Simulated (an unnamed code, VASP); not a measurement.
**GdMn: VASP beside the unnamed code**

```
Gd Mn
1.0
     3.56237    0.00000    0.00000
     0.00000    3.56237    0.00000
     0.00000    0.00000    3.56237
Gd Mn
1 1
Direct
  0.00000 0.00000 0.00000
  0.50000 0.50000 0.50000
```

Alike in both runs: task single point; functional RPBE; k mesh 8 × 8 × 8; occupations gaussian, width 0.05 eV; collinear spin; Hubbard terms Mn d U = 3.0 eV.

|  | VASP | unnamed code |
| --- | --- | --- |
| version | VASP 6.6.1 | unnamed code |
| potentials or method | VASP PAW PBE potentials, release 64 (Gd, Mn_pv) | scalar-relativistic, plane waves, PAW |
| plane-wave cutoff (eV) | 520 | 420 |
| valence electrons in the cell | 31 | 33 |

```tsv
	VASP	unnamed code	unnamed code less VASP
pressure (GPa)	9.1	9.6	+0.52
net moment per atom (μB)	1.60	1.59	-0.009
size of the moment on the site where the two differ most (μB)	7.01	7.25	+0.233
```

VASP's potentials were made for PBE, not for RPBE. Site moments also hang on the region over which each program counts them. The programs project onto different local orbitals, so the same U acts differently, and such runs can settle in different states. VASP's potentials hold 31 valence electrons a cell and the unnamed code's 33, so a difference there can come from the potentials and not from the codes. The unnamed code's warnings: filled band counts differ across k points.

Spin-orbit coupling is off throughout.

Time and hardware:

|  | VASP | unnamed code |
| --- | --- | --- |
| wall time | not given | 4.2 s |
| run on | 1 core | 2 threads |
| processor | virtual AMD Turin | Arm Neoverse V2 |
| launch command | `mpirun -np 1 vasp_std > vasp.out` | `dft run input.yaml --threads 2 --pin off --max-ram 2662MiB --backend cpu --events-out ev --progress --plain --runs-dir out` |

Each run was timed once on a shared host, so it is rough. A run may also have computed things that aren't shown. The unnamed code was a development build. These times show the scale of the cost.
